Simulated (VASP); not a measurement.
The system is HfC.

```
Hf C
1.0
     0.00000    2.32000    2.32000
     2.32000    0.00000    2.32000
     2.32000    2.32000    0.00000
Hf C
1 1
Direct
  0.00000 0.00000 0.00000
  0.50000 0.50000 0.50000
```

- Program: VASP 6.6.1
- Task: relaxation of cell and atoms
- Functional: PBEsol
- Potentials or basis: VASP PAW PBE potentials, release 64 (Hf_pv, C)
- Cutoff: 600 eV
- k mesh: 20 × 20 × 20
- Occupations: gaussian, width 0.1 eV
- Spin: no spin polarisation

At the start: pressure -5.6 GPa; volume 12.49 Å³/atom.

Task: How do energy, volume and symmetry change on relaxing?

Result: Over 6 steps the energy falls by 5.1 meV/atom and the volume is 12.20 Å³/atom (-2.3 %); space group Fm-3m (No. 225, to 0.1 Å) before and after.

The path:
```csv
step,energy change (eV),largest force (eV/Å),pressure (GPa),volume (Å³)
1,0.0000,0.0000,-5.59,24.97
2,0.0230,0.0000,11.27,23.43
3,-0.0101,0.0000,-0.06,24.41
4,-0.0101,0.0000,0.06,24.40
5,-0.0101,0.0000,-0.09,24.41
6,-0.0101,0.0000,0.00,24.41
```

Final structure:
```
Hf C
1.0
     0.00000    2.30229    2.30229
     2.30229    0.00000    2.30229
     2.30229    2.30229    0.00000
Hf C
1 1
Direct
  0.00000 0.00000 0.00000
  0.50000 0.50000 0.50000
```

Caveat: the PAW data sets were made with another functional, which shifts forces and pressure a little.

Run time: the PBEsol cell relaxation behind this (2 atoms in its input) took 5.2 min of wall time on one MPI rank of Intel Xeon (Emerald Rapids). Command: `mpirun -np 1 vasp_std > vasp.out`. The host was shared with other jobs.
